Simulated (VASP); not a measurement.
# BaTiO3 (Amm2) in VASP: single point with PBE+U

Aim: the single point of BaTiO3 with PBE+U.

Program: VASP 6.6.1. These are calculated values, not measurements. Logs are shortened: lines on timing, memory, paths and dates and some standing lists are left out, and cuts for length are marked.

### Step 1. The cell of the first run

It takes space group Amm2 (No. 38, orthorhombic). Conventional cell: a = 4.062 Å, b = 5.785 Å, c = 5.803 Å, α = 90.00°, β = 90.00°, γ = 90.00°. Within 3.8 Å of Ba (site symmetry mm2) lie 12 O at 2.86 to 2.95 Å and 8 Ti at 3.50 to 3.58 Å. Ti (site symmetry mm2) has 6 O at 1.99 to 2.11 Å within 2.6 Å. Within 2.7 Å of O (site symmetry mm2) lie 2 Ti at 2.03 Å. Within 2.6 Å of O (site symmetry m) lie 2 Ti at 1.99 to 2.11 Å.

### Step 2. Single point, PBE+U, collinear spin

Contents of INCAR:

```
PREC = Accurate
ENCUT = 600
EDIFF = 1E-6
ISMEAR = 0
SIGMA = 0.02
LREAL = False
LASPH = True
NELM = 200
ALGO = Normal
ISIF = 2
LWAVE = False
LCHARG = True
ISPIN = 2
MAGMOM = 0 2.5 0 0 0
LORBIT = 11
LMAXMIX = 4
LDAU = True
LDAUTYPE = 2
LDAUL = -1 2 -1
LDAUU = 0 4 0
LDAUJ = 0 0 0
LDAUPRINT = 1
GGA = PE
LELF = True
LVHAR = True
NBANDS = 32
GGA_COMPAT = False
```

Contents of KPOINTS:

```
Automatic mesh
0
Gamma
  8 8 8
```

Contents of POSCAR:

```
BaTiO3
1.0
    4.0622394458      0.0000000000      0.0000000000
    0.0000000000      2.8926925579      2.9016141700
    0.0000000000     -2.8926925579      2.9016141700
Ba Ti O
1 1 3
Direct
    0.0000000000      0.0000000000      0.0000000000
    0.5000000000      0.5079000000      0.5079000000
    0.0000000000      0.4921000000      0.4921000000
    0.5000000000      0.5025100000      0.9937100000
    0.5000000000      0.9937100000      0.5025100000
```

Potentials or basis: VASP PAW PBE potentials, release 64 (Ba_sv, Ti_sv, O).

Command:

```bash
$ cat potpaw_PBE.64/Ba_sv/POTCAR potpaw_PBE.64/Ti_sv/POTCAR potpaw_PBE.64/O/POTCAR > POTCAR
$ mpirun -np 1 vasp_std > vasp.out
```

OUTCAR:

```text
PREC = Accurate
   ENCUT = 600
   EDIFF = 1E-6
   ISMEAR = 0
   LREAL = False
   LASPH = True
   NELM = 200
   ISIF = 2
   ISPIN = 2
   LORBIT = 11
   GGA = PE

 ion  position               nearest neighbor table
   1  0.000  0.000  0.000-   3 2.86   4 2.88   5 2.88   4 2.88   5 2.88   4 2.89   5 2.89   5 2.89
                             4 2.89   3 2.89   3 2.89   3 2.95   2 3.50   2 3.50   2 3.53   2 3.53
   2  0.500  0.508  0.508-   4 1.99   5 1.99   3 2.03   3 2.03   5 2.11   4 2.11   1 3.50   1 3.50
                             1 3.53   1 3.53   1 3.53   1 3.53   1 3.58   1 3.58
   3  0.000  0.492  0.492-   2 2.03   2 2.03   1 2.86   1 2.89   1 2.89   1 2.95
   4  0.500  0.503  0.994-   2 1.99   2 2.11   1 2.88   1 2.88   1 2.89   1 2.89
   5  0.500  0.994  0.503-   2 1.99   2 2.11   1 2.88   1 2.88   1 2.89   1 2.89

  LATTYP: Found a base centered orthorhombic cell.
 ALAT       =     5.7853851158
 B/A-ratio  =     1.0030841895
 C/A-ratio  =     0.7021554079

  Lattice vectors:

 A1 = (   0.0000000000,   2.8926925579,  -2.9016141700)
 A2 = (   0.0000000000,   2.8926925579,   2.9016141700)
 A3 = (   4.0622394458,   0.0000000000,   0.0000000000)

Analysis of symmetry for initial positions (statically):
=====================================================================
 Subroutine PRICEL returns:
 Original cell was already a primitive cell.

 Routine SETGRP: Setting up the symmetry group for a
 base centered orthorhombic supercell.

 Subroutine GETGRP returns: Found  4 space group operations
 (whereof  4 operations were pure point group operations)
 out of a pool of  8 trial point group operations.

The static configuration has the point symmetry C_2v.

Analysis of symmetry for dynamics (positions and initial velocities):
=====================================================================
 Subroutine PRICEL returns:
 Original cell was already a primitive cell.

 Routine SETGRP: Setting up the symmetry group for a
 base centered orthorhombic supercell.

 Subroutine GETGRP returns: Found  4 space group operations
 (whereof  4 operations were pure point group operations)
 out of a pool of  8 trial point group operations.

The dynamic configuration has the point symmetry C_2v.

Analysis of structural, dynamic, and magnetic symmetry:
=====================================================================
 Subroutine PRICEL returns:
 Original cell was already a primitive cell.

 Routine SETGRP: Setting up the symmetry group for a
 base centered orthorhombic supercell.

 Subroutine GETGRP returns: Found  4 space group operations
 (whereof  4 operations were pure point group operations)
 out of a pool of  8 trial point group operations.

The overall configuration has the point symmetry C_2v.

 Subroutine INISYM returns: Found  4 space group operations
 (whereof  4 operations are pure point group operations),
 and found     1 'primitive' translations

----------------------------------------------------------------------------------------

                                     Primitive cell

  volume of cell :      68.1926

  direct lattice vectors                    reciprocal lattice vectors
     4.062239446  0.000000000  0.000000000     0.246169635  0.000000000  0.000000000
     0.000000000  2.892692558  2.901614170     0.000000000  0.172849340  0.172317879
     0.000000000 -2.892692558  2.901614170     0.000000000 -0.172849340  0.172317879

  length of vectors
     4.062239446  4.097198436  4.097198436     0.246169635  0.244070371  0.244070371

  position of ions in fractional coordinates (direct lattice)
     0.000000000  0.000000000  0.000000000
     0.500000000  0.507900000  0.507900000
     0.000000000  0.492100000  0.492100000
     0.500000000  0.502510000  0.993710000
     0.500000000  0.993710000  0.502510000
[... 93 lines left out ...]
   EMIN   =  10.00;   EMAX   =-10.00  energy-range for DOS
   EFERMI =   0.00;   METHOD = LEGACY
   ISMEAR =     0;   SIGMA  =   0.02  broadening in eV -4-tet -1-fermi 0-gaus
   EFERMI_NEDOS =   21; number of points for ismear=-14 and -15
   IALGO  =     38    algorithm
   IMIX   =      4    mixing-type and parameters
     AMIX     =   0.40;   BMIX     =  1.00
     AMIX_MAG =   1.60;   BMIX_MAG =  1.00
  volume/ion in A,a.u.               =      13.64        92.04
  Fermi-wavevector in a.u.,A,eV,Ry     =   1.370405  2.589690 25.551884  1.878011
  Thomas-Fermi vector in A             =   2.496194
   LORBIT       =     11    0 simple, 1 ext, 2 COOP (PROOUT), +10 PAW based schemes
 LDA+U is selected, type is set to LDAUTYPE =  2
   angular momentum for each species LDAUL =    -1    2   -1
   U (eV)           for each species LDAUU =   0.0  4.0  0.0
   J (eV)           for each species LDAUJ =   0.0  0.0  0.0
   GGA     = PE    functional components
   LHFCALC =     F    Hartree Fock is set to
   AEXX    =    0.0000 exact exchange contribution
   IVDW    =     0    specifies the selected vdW correction
   LEPSILON=     F    determine dielectric tensor
   LRPA    =     F    only Hartree local field effects (RPA)
 spin polarized calculation
 Gauss-broadening in eV      SIGMA  =   0.02
  energy-cutoff  :      600.00
  volume of cell :       68.19
 maximum number of plane-waves:      2300
   NGX = 17   NGY = 17   NGZ = 17

 number of electron      40.0000007 magnetization       0.0000100

atom =   2  type =  2  l = 2

 onsite density matrix

spin component  1

  0.1026  0.0000  0.0000  0.0000  0.0000
  0.0000  0.2263  0.0000  0.0000  0.0000
  0.0000  0.0000  0.1327  0.0000 -0.0541
  0.0000  0.0000  0.0000  0.1030  0.0000
  0.0000  0.0000 -0.0541  0.0000  0.1970

spin component  2

  0.1026  0.0000  0.0000  0.0000  0.0000
  0.0000  0.2263  0.0000  0.0000  0.0000
  0.0000  0.0000  0.1327  0.0000 -0.0541
  0.0000  0.0000  0.0000  0.1030  0.0000
  0.0000  0.0000 -0.0541  0.0000  0.1970

 occupancies and eigenvectors

  o =  0.1018  v =  0.0000  0.0000  0.0000  0.0000  0.0000  0.0000  0.0000 -0.8691  0.0000 -0.4946      0.0000  0.0000  0.0000  0.0000  0.0000  0.0000  0.0000  0.0000  0.0000  0.0000
  o =  0.1018  v =  0.0000  0.0000 -0.8691  0.0000 -0.4946  0.0000  0.0000  0.0000  0.0000  0.0000      0.0000  0.0000  0.0000  0.0000  0.0000  0.0000  0.0000  0.0000  0.0000  0.0000
  o =  0.1026  v =  0.0000  0.0000  0.0000  0.0000  0.0000  1.0000  0.0000  0.0000  0.0000  0.0000      0.0000  0.0000  0.0000  0.0000  0.0000  0.0000  0.0000  0.0000  0.0000  0.0000
  o =  0.1026  v =  1.0000  0.0000  0.0000  0.0000  0.0000  0.0000  0.0000  0.0000  0.0000  0.0000      0.0000  0.0000  0.0000  0.0000  0.0000  0.0000  0.0000  0.0000  0.0000  0.0000
  o =  0.1030  v =  0.0000  0.0000  0.0000  0.0000  0.0000  0.0000  0.0000  0.0000  1.0000  0.0000      0.0000  0.0000  0.0000  0.0000  0.0000  0.0000  0.0000  0.0000  0.0000  0.0000
  o =  0.1030  v =  0.0000  0.0000  0.0000  1.0000  0.0000  0.0000  0.0000  0.0000  0.0000  0.0000      0.0000  0.0000  0.0000  0.0000  0.0000  0.0000  0.0000  0.0000  0.0000  0.0000
  o =  0.2263  v =  0.0000  1.0000  0.0000  0.0000  0.0000  0.0000  0.0000  0.0000  0.0000  0.0000      0.0000  0.0000  0.0000  0.0000  0.0000  0.0000  0.0000  0.0000  0.0000  0.0000
  o =  0.2263  v =  0.0000  0.0000  0.0000  0.0000  0.0000  0.0000  1.0000  0.0000  0.0000  0.0000      0.0000  0.0000  0.0000  0.0000  0.0000  0.0000  0.0000  0.0000  0.0000  0.0000
  o =  0.2278  v =  0.0000  0.0000 -0.4946  0.0000  0.8691  0.0000  0.0000  0.0000  0.0000  0.0000      0.0000  0.0000  0.0000  0.0000  0.0000  0.0000  0.0000  0.0000  0.0000  0.0000
  o =  0.2278  v =  0.0000  0.0000  0.0000  0.0000  0.0000  0.0000  0.0000 -0.4946  0.0000  0.8691      0.0000  0.0000  0.0000  0.0000  0.0000  0.0000  0.0000  0.0000  0.0000  0.0000

 number of electron      40.0000007 magnetization      -0.0000424

 Free energy of the ion-electron system (eV)
  ---------------------------------------------------
  ext. energy  EPLUGINS =         0.00000000
  ---------------------------------------------------
  free energy    TOTEN  =       -37.33955276 eV

  energy without entropy =      -37.33955276  energy(sigma->0) =      -37.33955276

 E-fermi :   3.8038     XC(G=0): -10.9446

 val. band max:        3.5094535653   @ k =   0.5000   0.5000   0.5000
 cond. band min:       5.6261575261   @ k =   0.0000   0.0000   0.0000
 fundamental gap:      2.1167039608
 Fermi energy:         3.8038229995

 spin component 1

 k-point     1 :       0.0000    0.0000    0.0000
  band No.  band energies     occupation
      1     -54.4788      1.00000
      2     -30.6171      1.00000
      3     -30.6164      1.00000
      4     -30.6097      1.00000
      5     -21.4698      1.00000
      6     -13.2965      1.00000
[... 1673 lines left out ...]
     31      15.5468      0.00000
     32      15.6264      0.00000

 [... further k-points ...]

------------------------ aborting loop because EDIFF is reached ----------------------------------------

  FORCE on cell =-STRESS in cart. coord.  units (eV):
  Direction    XX          YY          ZZ          XY          YZ          ZX
  --------------------------------------------------------------------------------------
  -------------------------------------------------------------------------------------
  Total       -1.0280064     -1.2578015     -1.5361485      0.0000000      0.0000000      0.0000000
  in kB      -24.1528808    -29.5518891    -36.0916163      0.0000000      0.0000000      0.0000000
  external PRESSURE =     -29.9321287 kB  Pullay stress =       0.0000000 kB

 VOLUME and BASIS-vectors are now :
 -----------------------------------------------------------------------------
  energy-cutoff  :      600.00
  volume of cell :       68.19
      direct lattice vectors                 reciprocal lattice vectors
     4.062239446  0.000000000  0.000000000     0.246169635  0.000000000  0.000000000
     0.000000000  2.892692558  2.901614170     0.000000000  0.172849340  0.172317879
     0.000000000 -2.892692558  2.901614170     0.000000000 -0.172849340  0.172317879

 POSITION                                       TOTAL-FORCE (eV/Angst)
 -----------------------------------------------------------------------------------
      0.00000      0.00000      0.00000         0.000000      0.000000      0.091694
      2.03112      0.00000      2.94746         0.000000      0.000000     -0.016464
      0.00000      0.00000      2.85577         0.000000      0.000000      0.127704
      2.03112     -1.42089      4.34145         0.000000     -0.037142     -0.101467
      2.03112      1.42089      4.34145         0.000000      0.037142     -0.101467
 -----------------------------------------------------------------------------------
    total drift:                                0.000000      0.000000      0.000180

  FREE ENERGIE OF THE ION-ELECTRON SYSTEM (eV)
  ---------------------------------------------------
  free  energy   TOTEN  =       -37.3395527607 eV

  energy  without entropy=      -37.3395527607  energy(sigma->0) =      -37.33955276

 total charge

# of ion       s       p       d       tot
------------------------------------------
    1        2.004   5.644   0.296   7.944
    2        2.205   6.247   1.500   9.952
    3        1.557   3.461   0.000   5.018
    4        1.557   3.458   0.000   5.014
    5        1.557   3.458   0.000   5.014
--------------------------------------------------
tot          8.879  22.267   1.796  32.943

 magnetization (x)

# of ion       s       p       d       tot
------------------------------------------
    1        0.000   0.000  -0.000   0.000
    2        0.000   0.000  -0.000  -0.000
    3       -0.000  -0.000   0.000  -0.000
    4       -0.000  -0.000   0.000  -0.000
    5       -0.000  -0.000   0.000  -0.000
--------------------------------------------------
tot          0.000  -0.000  -0.000  -0.000
```

It took 13 min on 1 thread of AMD EPYC 9755, shared host; peak memory 0.51 GiB.

Results:

* Free energy: -37.3396 eV
* Pressure: -3.0 GPa
* Largest force: 0.128 eV/Å
* Band gap on the k mesh: 2.12 eV (least direct gap 2.38 eV)
* Net moment: 0.00 μB per cell
* Valence electrons inside the program's atomic spheres: Ba 7.94; Ti 9.95; O 5.02, 5.01 (each value once)

Forces in eV/Å, atoms in the order of the input:
```
Ba   0.000  0.000  0.092
Ti   0.000  0.000 -0.016
O    0.000  0.000  0.128
O    0.000 -0.037 -0.101
O    0.000  0.037 -0.101
```

Stress tensor (GPa, compression positive):
```
-2.42  0.00  0.00
 0.00 -2.96  0.00
 0.00  0.00 -3.61
```

Levels at points of the mesh, in eV from the valence-band top:
Spin up:
```tsv
k point	band 18	band 19	band 20	band 21	band 22	band 23
(0.00, 0.00, 0.00)	-0.30	-0.29	-0.26	2.12	2.13	2.19
(0.50, 0.00, 0.00)	-1.67	-0.83	-0.80	2.29	3.57	3.64
(0.00, 0.50, 0.00)	-1.59	-0.81	-0.78	2.30	3.61	3.62
(0.50, 0.50, 0.00)	-0.91	-0.91	-0.08	3.63	3.67	4.05
(0.00, 0.50, 0.50)	-0.96	-0.94	-0.11	3.62	3.65	4.02
(0.50, 0.50, 0.50)	-0.03	0.00	0.00	4.22	4.23	4.25
```
Spin down:
| k point | band 17 | band 18 | band 19 | band 20 | band 21 | band 22 | band 23 | band 24 |
| --- | --- | --- | --- | --- | --- | --- | --- | --- |
| (0.00, 0.00, 0.00) | -1.02 | -0.30 | -0.29 | -0.26 | 2.12 | 2.13 | 2.19 | 3.58 |
| (0.50, 0.00, 0.00) | -1.69 | -1.67 | -0.83 | -0.80 | 2.29 | 3.57 | 3.64 | 3.67 |
| (0.00, 0.50, 0.00) | -1.66 | -1.59 | -0.81 | -0.78 | 2.30 | 3.61 | 3.62 | 3.62 |
| (0.50, 0.50, 0.00) | -1.89 | -0.91 | -0.91 | -0.08 | 3.63 | 3.67 | 4.05 | 4.26 |
| (0.00, 0.50, 0.50) | -1.86 | -0.96 | -0.94 | -0.11 | 3.62 | 3.65 | 4.02 | 4.35 |
| (0.50, 0.50, 0.50) | -2.30 | -0.03 | 0.00 | 0.00 | 4.22 | 4.23 | 4.25 | 6.34 |

Eigenvalues of the final occupation matrices:
| site | spin | trace | eigenvalues |
| --- | --- | --- | --- |
| site 2 d | 1 | 0.76 | 0.10 0.10 0.10 0.23 0.23 |
| site 2 d | 2 | 0.76 | 0.10 0.10 0.10 0.23 0.23 |

Caveat: spin-orbit coupling is left out, which moves the levels of the heavy elements.
